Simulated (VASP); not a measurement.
Ba2Ir: single point with PBE

Crystal: Ba2Ir.

```xyz
6
Lattice="-2.6420 2.6420 6.6409 2.6420 -2.6420 6.6409 2.6420 2.6420 -6.6409" Properties=species:S:1:pos:R:3 pbc="T T T"
Ba    0.0000    0.0000    2.7440
Ba    0.0000    2.6420    6.0645
Ba    0.0000    2.6420    0.5764
Ba    0.0000    0.0000   10.5378
Ir    0.0000    0.0000    0.0000
Ir    0.0000    2.6420    3.3205
```

```yaml
Program: VASP 6.6.1
Task: single point
Functional: PBE
Potentials_or_basis: VASP PAW PBE potentials, release 64 (Ba_sv, Ir)
Cutoff: 500 eV
k_mesh: 6 × 6 × 6
Occupations: gaussian, width 0.1 eV
Spin: no spin polarisation
```

```json
{
 "Pressure": "24.2 GPa",
 "Largest force": "1.724 eV/Å",
 "Band gap on the k mesh": "zero (bands 29 and 30 overlap by 1.09 eV)"
}
```

Forces in eV/Å, atoms in the order of the input:
```
Ba   0.000  0.000  1.724
Ba   0.000  0.000  1.724
Ba   0.000  0.000 -1.724
Ba   0.000  0.000 -1.724
Ir   0.000  0.000  0.000
Ir   0.000  0.000  0.000
```

Stress tensor (GPa, compression positive):
```
23.23  0.00  0.00
 0.00 23.23  0.00
 0.00  0.00 26.03
```

Levels at points of the mesh, in eV from the Fermi level:
| k point | band 27 | band 28 | band 29 | band 30 | band 31 | band 32 |
| --- | --- | --- | --- | --- | --- | --- |
| (0.00, 0.00, 0.00) | -2.32 | -2.18 | -0.79 | 0.19 | 0.82 | 0.88 |
| (0.50, 0.00, 0.00) | -1.20 | -0.92 | -0.11 | -0.04 | 0.83 | 1.30 |
| (0.50, 0.50, 0.00) | -0.19 | -0.19 | 0.02 | 0.02 | 0.34 | 0.34 |
| (0.50, 0.50, 0.50) | -2.39 | -2.39 | -0.93 | -0.93 | 1.72 | 1.72 |

Wall time 5.9 min on 1 thread of Intel Xeon 8481C, on a shared host, peak memory 0.49 GiB.

Caveat: the cell stands under pressure; spin-orbit coupling is left out, which moves the levels of the heavy elements; forces of over 1 eV/Å act on the atoms, so gaps and moduli don't describe the material at rest.
